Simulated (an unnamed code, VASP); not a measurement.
**Two plane-wave programs on GaSb3**

```
Ga Sb
1.0
    -0.04835    3.62200    3.62200
     3.57365    0.00000    3.57365
     3.62200    3.62200   -0.04835
Ga Sb
1 3
Direct
  0.00000 0.00000 0.00000
  0.25000 0.25000 0.25000
  0.75000 0.75000 0.75000
  0.50000 0.50000 0.50000
```

Change from the starting cell: engineering shear strain xz -0.0267, normal strain along z +0.0000.

Alike in both runs: task single point; functional LDA; k mesh 10 × 10 × 10; occupations gaussian, width 0.15 eV; no spin polarisation.

|  | VASP | unnamed code |
| --- | --- | --- |
| version | VASP 6.6.1 | unnamed code |
| potentials or method | VASP PAW LDA potentials, release 64 (Ga_d, Sb), cutoff 520 eV | scalar-relativistic, plane waves, PAW |
| valence electrons in the cell | 28 | 58 |

|  | VASP | unnamed code | unnamed code less VASP |
| --- | --- | --- | --- |
| gap on the k mesh at the Fermi level (eV) | none | none | - |
| pressure (GPa) | 0.2 | 0.1 | -0.11 |
| traceless stress, the component that is largest in VASP (GPa) | 1.21 | 1.18 | -0.031 |
| rms of the force components (eV/Å) | 0.024 | 0.024 | -0.0006 |

LDA's correlation is that of Perdew and Zunger in VASP and of Perdew and Wang (1992) in the unnamed code. Atom by atom the forces differ by 0.001 eV/Å (rms over components). A gap of «none» marks a metal or a gap that the smearing closes. VASP's potentials hold 28 valence electrons a cell and the unnamed code's 58, so a difference there can come from the potentials and not from the codes.

Neither program's run includes spin-orbit coupling.

How long it took:

- unnamed code: 29 s of wall time on 2 threads of an Arm Neoverse N1, started by `dft run input.yaml --threads 2 --pin off --max-ram 4096MiB --backend cpu --events-out ev --progress --plain --runs-dir out`.

Each run was timed once on a shared host, so it is rough. A time includes anything else that the run computed. The unnamed code was a development build.
